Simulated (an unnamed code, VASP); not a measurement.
## MgSI in VASP and in the unnamed code

The input INCAR:

```
SYSTEM = MgSI
PREC = Accurate
ENCUT = 600
EDIFF = 1E-6
ISMEAR = 0
SIGMA = 0.1
LREAL = .FALSE.
LASPH = .TRUE.
NELM = 100
ALGO = Normal
ISIF = 3
LWAVE = .FALSE.
LCHARG = .FALSE.
GGA = PE
IBRION = 2
NSW = 90
EDIFFG = -0.04
```

The input KPOINTS:

```
regular mesh
0
G
  4 4 4
  0 0 0
```

Contents of POSCAR:

```
MgSI
1.0
    4.3645922700      0.0000000000      0.0000000000
    0.0000000000      4.3645922700      0.0000000000
    0.0000000000      0.0000000000      4.4272009300
Mg S I
1 1 1
Direct
    0.0000000000      0.0000000000      0.0000000000
    0.5000000000      0.5000000000      0.0000000000
    0.5000000000      0.5000000000      0.5000000000
```

Input for the unnamed code:

```yaml
crystal:
  lattice:
    - [4.36459227, 0.0, 0.0]
    - [0.0, 4.36459227, 0.0]
    - [0.0, 0.0, 4.42720093]
  atoms:
    - { symbol: Mg, position: [0.0, 0.0, 0.0] }
    - { symbol: S, position: [0.5, 0.5, 0.0] }
    - { symbol: I, position: [0.5, 0.5, 0.5] }
basis:
  ecutwfc: 420
kpoints:
  mp_grid: { grid: [4, 4, 4] }
hamiltonian:
  xc: pbe
scf:
  occupations: { method: gaussian, width: 0.1 }
  lower_state_search: "off"
output:
  forces: true
  stress: true
  eigenvalues: true
relax:
  adjacent_minimum: "off"
  f_tol: 0.04
  max_steps: 70
  cell: { stress_tol: 0.4 }
```

Change from the starting cell: species swapped into the YCoC type (P4/mmm, No. 123).

Alike in both runs: task relaxation of cell and atoms; functional PBE; k mesh 4 × 4 × 4; occupations gaussian, width 0.1 eV; no spin polarisation.

|  | VASP | unnamed code |
| --- | --- | --- |
| version | VASP 6.6.1 | unnamed code |
| potentials or method | VASP PAW PBE potentials, release 64 (Mg, S, I), cutoff 600 eV | scalar-relativistic, plane waves, PAW |
| valence electrons in the cell | 15 | 33 |

The unnamed code gave:

- gap on the k mesh at the Fermi level, each at its own relaxed structure (eV): none
- relaxed volume (Å³/atom): 37.33
- relaxed cell length with the largest relative difference (Å): 9.521

Q: Which values does VASP return?

A: gap on the k mesh at the Fermi level, each at its own relaxed structure (eV): none; relaxed volume (Å³/atom): 32.72; relaxed cell length with the largest relative difference (Å): 8.344.

A gap of «none» marks a metal or a gap that the smearing closes. One of these differences is far larger than is usual between the two programs; its cause wasn't traced. VASP's potentials hold 15 valence electrons a cell and the unnamed code's 33, so a difference there can come from the potentials and not from the codes.

Spin-orbit coupling is off throughout. Noted on VASP's run: the volume moved by over 15 %.

Run times:

|  | VASP | unnamed code |
| --- | --- | --- |
| wall time | not given | 68 s |
| run on | 1 core | 1 thread |
| processor | AMD EPYC 7R13 | Intel Xeon Platinum 8259CL (Skylake/Cascade Lake) |
| launch command | `mpirun -np 1 vasp_std > vasp.out` | `dft run input.yaml --threads 1 --pin off --max-ram 2048MiB --backend cpu --events-out ev --progress --plain --runs-dir out` |

Each time is that of a single run on a shared host, so it is rough. The unnamed code's time covers its whole relaxation, of 31 steps. The unnamed code was a development build.
